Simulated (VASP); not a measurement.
# GaN in VASP: notebook, part 2 of 2

VASP 6.6.1. The steps go on from the part before.

### 3 Single point, r2SCAN

This run uses another cell than the first one.

The input, POSCAR:

```
GaN
1.0
    3.1270000000      0.0000000000      0.0000000000
   -1.5635000000      2.7080614376      0.0000000000
    0.0000000000      0.0000000000     28.0000000000
Ga N
1 1
Direct
    0.3333333333      0.6666666667      0.5153035714
    0.6666666667      0.3333333333      0.4846964286
```

The input, INCAR.step1:

```
  ALGO = Normal
  DIPOL = 0.5 0.5 0.500
  EDIFF = 1E-5
  ENCUT = 580
  GGA = PE
  GGA_COMPAT = F
  IDIPOL = 3
  ISMEAR = 0
  LASPH = T
  LCHARG = F
  LDIPOL = T
  LREAL = F
  LWAVE = T
  NBANDS = 16
  NELM = 120
  NELMDL = -8
  PREC = Accurate
  SIGMA = 0.02
```

The input, INCAR.step2:

```
  ALGO = Normal
  DIPOL = 0.5 0.5 0.500
  EDIFF = 1E-6
  ENCUT = 580
  GGA_COMPAT = F
  IDIPOL = 3
  ISIF = 2
  ISMEAR = 0
  ISTART = 1
  LASPH = T
  LCHARG = F
  LDIPOL = T
  LMIXTAU = T
  LREAL = F
  LWAVE = F
  METAGGA = R2SCAN
  NBANDS = 16
  NELM = 120
  PREC = Accurate
  SIGMA = 0.02
```

The input, KPOINTS:

```
k-points
0
Gamma
  9 9 1
```

Potentials or basis: VASP PAW PBE potentials, release 64 (Ga_d, N).

Run with:

```bash
$ cat potpaw_PBE.64/Ga_d/POTCAR potpaw_PBE.64/N/POTCAR > POTCAR
$ cp INCAR.step1 INCAR
$ mpirun -np 1 vasp_std > vasp.out
$ cp INCAR.step2 INCAR
$ mpirun -np 1 vasp_std > vasp.out
```

OUTCAR:

```text
EDIFF = 1E-6
   ENCUT = 580
   ISIF = 2
   ISMEAR = 0
   ISTART = 1
   LASPH = T
   LREAL = F
   METAGGA = R2SCAN
   NELM = 120
   PREC = Accurate

 ion  position               nearest neighbor table
   1  0.333  0.667  0.515-   2 2.00   2 2.00   2 2.00
   2  0.667  0.333  0.485-   1 2.00   1 2.00   1 2.00

  LATTYP: Found a hexagonal cell.
 ALAT       =     3.1270000000
 C/A-ratio  =     8.9542692677

  Lattice vectors:

 A1 = (   3.1270000000,   0.0000000000,   0.0000000000)
 A2 = (  -1.5635000000,   2.7080614376,   0.0000000000)
 A3 = (   0.0000000000,   0.0000000000,  28.0000000000)

Analysis of symmetry for initial positions (statically):
=====================================================================
 Subroutine PRICEL returns:
 Original cell was already a primitive cell.

 Routine SETGRP: Setting up the symmetry group for a
 hexagonal supercell.

 Subroutine GETGRP returns: Found  6 space group operations
 (whereof  6 operations were pure point group operations)
 out of a pool of 24 trial point group operations.

The static configuration has the point symmetry C_3v.

Analysis of symmetry for dynamics (positions and initial velocities):
=====================================================================
 Subroutine PRICEL returns:
 Original cell was already a primitive cell.

 Routine SETGRP: Setting up the symmetry group for a
 hexagonal supercell.

 Subroutine GETGRP returns: Found  6 space group operations
 (whereof  6 operations were pure point group operations)
 out of a pool of 24 trial point group operations.

The dynamic configuration has the point symmetry C_3v.

 Subroutine INISYM returns: Found  6 space group operations
 (whereof  6 operations are pure point group operations),
 and found     1 'primitive' translations

----------------------------------------------------------------------------------------

                                     Primitive cell

  volume of cell :     237.1070

  direct lattice vectors                    reciprocal lattice vectors
     3.127000000  0.000000000  0.000000000     0.319795331  0.184633920  0.000000000
    -1.563500000  2.708061438  0.000000000     0.000000000  0.369267841  0.000000000
     0.000000000  0.000000000 28.000000000     0.000000000  0.000000000  0.035714286

  length of vectors
     3.127000000  3.127000000 28.000000000     0.369267841  0.369267841  0.035714286

  position of ions in fractional coordinates (direct lattice)
     0.333333333  0.666666667  0.515303571
     0.666666667  0.333333333  0.484696429

  ion indices of the primitive-cell ions
   primitive index   ion index
                 1           1
                 2           2

----------------------------------------------------------------------------------------

 KPOINTS: k-points

Automatic generation of k-mesh.
 Grid dimensions read from file:
 generate k-points for:    9    9    1

 Generating k-lattice:

  Cartesian coordinates                     Fractional coordinates (reciprocal lattice)
     0.035532815  0.020514880  0.000000000     0.111111111  0.000000000  0.000000000
     0.000000000  0.041029760  0.000000000     0.000000000  0.111111111  0.000000000
     0.000000000  0.000000000  0.035714286     0.000000000  0.000000000  1.000000000

  Length of vectors
     0.041029760  0.041029760  0.035714286

  Shift w.r.t. Gamma in fractional coordinates (k-lattice)
     0.000000000  0.000000000  0.000000000

 Subroutine IBZKPT returns following result:
 ===========================================

 Found     12 irreducible k-points:

 Following reciprocal coordinates:
            Coordinates               Weight
  0.000000  0.000000  0.000000      1.000000
  0.111111  0.000000  0.000000      6.000000
  0.222222  0.000000  0.000000      6.000000
  0.333333  0.000000  0.000000      6.000000
  0.444444  0.000000  0.000000      6.000000
  0.111111  0.111111  0.000000      6.000000
  0.222222  0.111111  0.000000     12.000000
  0.333333  0.111111  0.000000     12.000000
  0.444444  0.111111  0.000000      6.000000
  0.222222  0.222222  0.000000      6.000000
  0.333333  0.222222  0.000000     12.000000
  0.333333  0.333333  0.000000      2.000000
   k-points           NKPTS =     12   k-points in BZ     NKDIM =     12   number of bands    NBANDS=     16
   number of dos      NEDOS =    301   number of ions     NIONS =      2
   total plane-waves  NPLWV = 175616
   dimension x,y,z NGX =    28 NGY =   28 NGZ =  224
   dimension x,y,z NGXF=    56 NGYF=   56 NGZF=  448
   ions per type =               1   1
   NGX,Y,Z   is equivalent  to a cutoff of  14.89, 14.89, 13.30 a.u.
   NGXF,Y,Z  is equivalent  to a cutoff of  29.77, 29.77, 26.60 a.u.
 SYSTEM =  unknown system
   PREC   = accura    normal or accurate (medium, high low for compatibility)
   ISTART =      1    job   : 0-new  1-cont  2-samecut
   ICHARG =      0    charge: 1-file 2-atom 10-const
   ISPIN  =      1    spin polarized calculation?
   LNONCOLLINEAR =      F non collinear calculations
   LSORBIT =      F    spin-orbit coupling
   LASPH  =      T    aspherical Exc in radial PAW
   ENCUT  =  580.0 eV  42.63 Ry    6.53 a.u.   6.14  6.14 54.98*2*pi/ulx,y,z
   NELM   =    120;   NELMIN=  2; NELMDL=  0     # of ELM steps
   EDIFF  = 0.1E-05   stopping-criterion for ELM
   LREAL  =      F    real-space projection
   EDIFFG = 0.1E-04   stopping-criterion for IOM
   NSW    =      0    number of steps for IOM
   IBRION =     -1    ionic relax: 0-MD 1-quasi-New 2-CG
   NFREE  =      0    steps in history (QN), initial steepest desc. (CG)
   ISIF   =      2    stress and relaxation
   ISYM   =      2    0-nonsym 1-usesym 2-fastsym
   POTIM  = 0.5000    time-step for ionic-motion
   TEBEG  =    0.0;   TEEND  =   0.0 temperature during run
   PSTRESS=    0.0 pullay stress
   NELECT =      18.0000    total number of electrons
   NUPDOWN=      -1.0000    fix difference up-down
   EMIN   =  10.00;   EMAX   =-10.00  energy-range for DOS
   EFERMI =   0.00;   METHOD = LEGACY
   ISMEAR =     0;   SIGMA  =   0.02  broadening in eV -4-tet -1-fermi 0-gaus
   EFERMI_NEDOS =   21; number of points for ismear=-14 and -15
   IALGO  =     38    algorithm
   IMIX   =      4    mixing-type and parameters
     AMIX     =   0.40;   BMIX     =  1.00
     AMIX_MAG =   1.60;   BMIX_MAG =  1.00
  volume/ion in A,a.u.               =     118.55       800.04
  Fermi-wavevector in a.u.,A,eV,Ry     =   0.693188  1.309935  6.537725  0.480509
  Thomas-Fermi vector in A             =   1.775331
   LORBIT       =      0    0 simple, 1 ext, 2 COOP (PROOUT), +10 PAW based schemes
   METAGGA = R2SCAN    functional components
   LHFCALC =     F    Hartree Fock is set to
   AEXX    =    0.0000 exact exchange contribution
   IVDW    =     0    specifies the selected vdW correction
   LEPSILON=     F    determine dielectric tensor
   LRPA    =     F    only Hartree local field effects (RPA)
 non-spin polarized calculation
 Gauss-broadening in eV      SIGMA  =   0.02
  energy-cutoff  :      580.00
  volume of cell :      237.11
 maximum number of plane-waves:      7578
 NGX is ok and might be reduce to    28
   NGX = 13   NGY = 13   NGZ =109

 number of electron      17.9999999 magnetization

 dipolmoment           0.000000      0.000000     -0.183778 electrons x Angstroem

 Free energy of the ion-electron system (eV)
  ---------------------------------------------------
  ext. energy  EPLUGINS =         0.00000000
  ---------------------------------------------------
  free energy    TOTEN  =       -19.22843784 eV

  energy without entropy =      -19.22843784  energy(sigma->0) =      -19.22843784

 E-fermi :  -3.9335     XC(G=0):  -1.6951

 val. band max:       -4.0371160465   @ k =   0.0000   0.0000   0.0000
 cond. band min:      -3.5015575235   @ k =   0.0000   0.0000   0.0000
 fundamental gap:      0.5355585231
 Fermi energy:        -3.9334963330

 k-point     1 :       0.0000    0.0000    0.0000
  band No.  band energies     occupation
      1     -19.6851      2.00000
      2     -18.4458      2.00000
      3     -18.4458      2.00000
      4     -18.2907      2.00000
      5     -18.2907      2.00000
      6     -18.1292      2.00000
[... 205 lines left out ...]
      3     -18.3657      2.00000
      4     -18.3224      2.00000
      5     -18.2216      2.00000
      6     -16.1710      2.00000
[... 8 lines left out ...]
     15       6.0026      0.00000
     16       6.2542      0.00000

------------------------ aborting loop because EDIFF is reached ----------------------------------------

 vacuum level on the upper side and lower side of the slab       (xc-potential included)        -1.940         1.919

  FORCE on cell =-STRESS in cart. coord.  units (eV):
  Direction    XX          YY          ZZ          XY          YZ          ZX
  --------------------------------------------------------------------------------------
  -------------------------------------------------------------------------------------
  Total       -0.5905344     -0.5905344     -3.9960364      0.0000000      0.0000000      0.0000000
  in kB       -3.9903531     -3.9903531    -27.0019788      0.0000000      0.0000000      0.0000000
  external PRESSURE =     -11.6608950 kB  Pullay stress =       0.0000000 kB

 VOLUME and BASIS-vectors are now :
 -----------------------------------------------------------------------------
  energy-cutoff  :      580.00
  volume of cell :      237.11
      direct lattice vectors                 reciprocal lattice vectors
     3.127000000  0.000000000  0.000000000     0.319795331  0.184633920  0.000000000
    -1.563500000  2.708061438  0.000000000     0.000000000  0.369267841  0.000000000
     0.000000000  0.000000000 28.000000000     0.000000000  0.000000000  0.035714286

 POSITION                                       TOTAL-FORCE (eV/Angst)
 -----------------------------------------------------------------------------------
     -0.00000      1.80537     14.42850         0.000000     -0.000000     -4.650359
      1.56350      0.90269     13.57150        -0.000000      0.000000      4.650359
 -----------------------------------------------------------------------------------
    total drift:                               -0.000001      0.000000      0.009708

  FREE ENERGIE OF THE ION-ELECTRON SYSTEM (eV)
  ---------------------------------------------------
  free  energy   TOTEN  =       -19.2284378444 eV

  energy  without entropy=      -19.2284378444  energy(sigma->0) =      -19.22843784

 vacuum level on the upper side and lower side of the slab        -0.984         2.943
```

Wall time 13 min (1 thread of Intel Xeon 8481C, shared host); peak memory 0.49 GiB.

What came out:

* Free energy: -19.2284 eV
* Largest force: 4.650 eV/Å
* Band gap on the k mesh: 0.54 eV

Forces on the atoms (eV/Å):
```
Ga   0.000  0.000 -4.650
N    0.000  0.000  4.650
```

Caveat: semilocal functionals underestimate gaps, and a narrow one can read as zero; the PAW data sets were made with another functional, which shifts forces and pressure a little.

### 4 Single point, r2SCAN

The input, POSCAR:

```
GaN
1.0
    3.0650000000      0.0000000000      0.0000000000
   -1.5325000000      2.6543678626      0.0000000000
    0.0000000000      0.0000000000     28.0000000000
Ga N
1 1
Direct
    0.3333333333      0.6666666667      0.5153035714
    0.6666666667      0.3333333333      0.4846964286
```

The input, INCAR.step1:

```
SYSTEM = GaN
ALGO     = Normal         ! electronic algorithm
DIPOL    = 0.5 0.5 0.500
EDIFF    = 1E-5           ! SCF threshold, eV
ENCUT    = 580            ! plane-wave cutoff, eV
GGA      = PE             ! functional
GGA_COMPAT= .FALSE.      
IDIPOL   = 3            
ISMEAR   = 0              ! smearing method
LASPH    = .TRUE.         ! aspherical terms in the spheres
LCHARG   = .FALSE.        ! write CHGCAR
LDIPOL   = .TRUE.       
LREAL    = .FALSE.        ! projectors in reciprocal space
LWAVE    = .TRUE.         ! write WAVECAR
NBANDS   = 16             ! bands
NELM     = 120            ! most SCF steps
NELMDL   = -8           
PREC     = Accurate       ! precision mode
SIGMA    = 0.02           ! smearing width, eV
```

The input, INCAR.step2:

```
SYSTEM = GaN
ALGO     = Normal         ! electronic algorithm
DIPOL    = 0.5 0.5 0.500
EDIFF    = 1E-6           ! SCF threshold, eV
ENCUT    = 580            ! plane-wave cutoff, eV
GGA_COMPAT= .FALSE.      
IDIPOL   = 3            
ISIF     = 2              ! what is computed and relaxed
ISMEAR   = 0              ! smearing method
ISTART   = 1            
LASPH    = .TRUE.         ! aspherical terms in the spheres
LCHARG   = .TRUE.         ! write CHGCAR
LDIPOL   = .TRUE.       
LELF     = .TRUE.         ! ELF
LMIXTAU  = .TRUE.       
LREAL    = .FALSE.        ! projectors in reciprocal space
LVACPOTAV= .TRUE.       
LVHAR    = .TRUE.       
LWAVE    = .FALSE.        ! write WAVECAR
METAGGA  = R2SCAN         ! meta-GGA
NBANDS   = 16             ! bands
NELM     = 120            ! most SCF steps
PREC     = Accurate       ! precision mode
SIGMA    = 0.02           ! smearing width, eV
```

The input, KPOINTS:

```
k-points
0
G
  9 9 1
  0 0 0
```

Run with:

```bash
$ cat potpaw_PBE.64/Ga_d/POTCAR potpaw_PBE.64/N/POTCAR > POTCAR
$ cp INCAR.step1 INCAR
$ mpirun -np 1 vasp_std > vasp.out
$ cp INCAR.step2 INCAR
$ mpirun -np 1 vasp_std > vasp.out
```

Wall time 7.8 min (1 thread of Intel Xeon (Emerald Rapids), shared host); peak memory 0.42 GiB.

Results (log left out):

```
Free energy            : -19.2225 eV
Largest force          : 4.528 eV/Å
Band gap on the k mesh : 0.33 eV
```

Forces in eV/Å, atoms in the order of the input:
```
Ga   0.000  0.000 -4.528
N    0.000  0.000  4.528
```

Levels at points of the mesh, in eV from the valence-band top:
```tsv
k point	band 7	band 8	band 9	band 10	band 11	band 12
(0.00, 0.00, 0.00)	-5.34	0.00	0.00	0.33	2.94	3.43
```

Caveat: semilocal functionals underestimate gaps, and a narrow one can read as zero; the PAW data sets were made with another functional, which shifts forces and pressure a little.

### 5 Single point, r2SCAN

This run uses another cell than the first one.

The input, POSCAR:

```
GaN
1.0
    3.1270000000      0.0000000000      0.0000000000
   -1.5635000000      2.7080614376      0.0000000000
    0.0000000000      0.0000000000     28.0000000000
Ga N
1 1
Direct
    0.3333333333      0.6666666667      0.5051071429
    0.6666666667      0.3333333333      0.4948928571
```

The input, INCAR.step1:

```
SYSTEM = GaN
  PREC = Accurate
  ENCUT = 580
  ISMEAR = 0
  SIGMA = 0.02
  LREAL = .False.
  LASPH = .True.
  NELM = 120
  LDIPOL = .True.
  IDIPOL = 3
  DIPOL = 0.5 0.5 0.500
  NBANDS = 16
  GGA = PE
  ALGO = Normal
  EDIFF = 1E-5
  LWAVE = .True.
  LCHARG = .False.
  GGA_COMPAT = .False.
  NELMDL = -8
```

The input, INCAR.step2:

```
SYSTEM = GaN
  PREC = Accurate
  ENCUT = 580
  EDIFF = 1E-6
  ISMEAR = 0
  SIGMA = 0.02
  LREAL = .False.
  LASPH = .True.
  NELM = 120
  ALGO = Normal
  ISIF = 2
  LWAVE = .False.
  LCHARG = .True.
  LDIPOL = .True.
  IDIPOL = 3
  DIPOL = 0.5 0.5 0.500
  METAGGA = R2SCAN
  LMIXTAU = .True.
  LELF = .True.
  LVHAR = .True.
  LVACPOTAV = .True.
  NBANDS = 16
  ISTART = 1
  GGA_COMPAT = .False.
```

The input, KPOINTS:

```
regular mesh
0
Gamma
  9 9 1
  0 0 0
```

Run with:

```bash
$ cat potpaw_PBE.64/Ga_d/POTCAR potpaw_PBE.64/N/POTCAR > POTCAR
$ cp INCAR.step1 INCAR
$ mpirun -np 1 vasp_std > vasp.out
$ cp INCAR.step2 INCAR
$ mpirun -np 1 vasp_std > vasp.out
```

Wall time 9.4 min (1 thread of Intel Xeon 8481C, shared host); peak memory 0.5 GiB.

Results (log left out):

```yaml
Free_energy: -20.7832 eV
Largest_force: 1.092 eV/Å
Band_gap_on_the_k_mesh: 2.58 eV
```

Forces on the atoms (eV/Å):
```
Ga   0.000  0.000 -1.092
N    0.000  0.000  1.092
```

Levels at points of the mesh, in eV from the valence-band top:
| k point | band 7 | band 8 | band 9 | band 10 | band 11 | band 12 |
| --- | --- | --- | --- | --- | --- | --- |
| (0.00, 0.00, 0.00) | -3.08 | 0.00 | 0.00 | 2.58 | 4.74 | 5.13 |

Caveat: the PAW data sets were made with another functional, which shifts forces and pressure a little.

### 6 Summary

| cell | gap on the mesh (eV) | largest force (eV/Å) |
| --- | --- | --- |
| a = 3.065, b = 3.065, c = 28.000 Å, angles 90.0, 90.0, 120.0°, 2 atoms, atomic positions A | 2.96 | 0.41 |
| a = 3.127, b = 3.127, c = 28.000 Å, angles 90.0, 90.0, 120.0°, 2 atoms, atomic positions B | 0.54 | 4.65 |
| a = 3.065, b = 3.065, c = 28.000 Å, angles 90.0, 90.0, 120.0°, 2 atoms, atomic positions B | 0.33 | 4.53 |
| a = 3.127, b = 3.127, c = 28.000 Å, angles 90.0, 90.0, 120.0°, 2 atoms, atomic positions C | 2.58 | 1.09 |

Alike in all rows: task single point; level r2SCAN; potentials or basis VASP PAW PBE potentials, release 64 (Ga_d, N); no spin polarisation; k mesh 9 × 9 × 1; cutoff (eV) 580; smearing gaussian 0.02 eV.

Caveats: the PAW data sets were made with another functional, which shifts forces and pressure a little; semilocal functionals underestimate gaps, and a narrow one can read as zero (at least some runs).

Absolute energies hang on the potentials; compare differences alone.
